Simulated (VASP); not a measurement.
Runs of VASP 6.6.1 on Fe3Co. The structure is that of space group P4/mmm (No. 123), or close to it. The cells are those of the table. 

```tsv
cell	gap on the mesh (eV)	pressure (GPa)	moment (μB)
a = 3.717, b = 3.717, c = 2.618 Å, 4 atoms	none	45.7	6.54
a = 3.913, b = 3.913, c = 2.848 Å, 4 atoms	none	-8.1	(c)
a = 4.043, b = 4.043, c = 2.756 Å, 4 atoms	none	-14.0	8.91
a = 3.717, b = 3.717, c = 2.664 Å, 4 atoms	none	(a)	(b)
```

Alike in all rows: task single point; level LDA; potentials or basis VASP PAW LDA potentials, release 64 (Fe, Co); spin collinear, ferromagnetic start; k mesh 10 × 10 × 14; cutoff (eV) 520; smearing gaussian 0.15 eV.

Q: Estimate the missing entries.

A: (a) 38.8; (b) 6.80; (c) 8.71.

Caveats: the cell stands under pressure (at least some runs); the cell stands under tension (at least some runs).

A gap of «none» marks levels without a gap at the run's occupations.

Timing: 4 timed runs behind this (LDA single point; inputs of 4 atoms) needed 2.7 to 3.6 min of wall time each, on one MPI rank of Intel Xeon 6975P-C (Granite Rapids). Launch command: `mpirun -np 1 vasp_std > vasp.out`. The hosts were shared with other jobs.
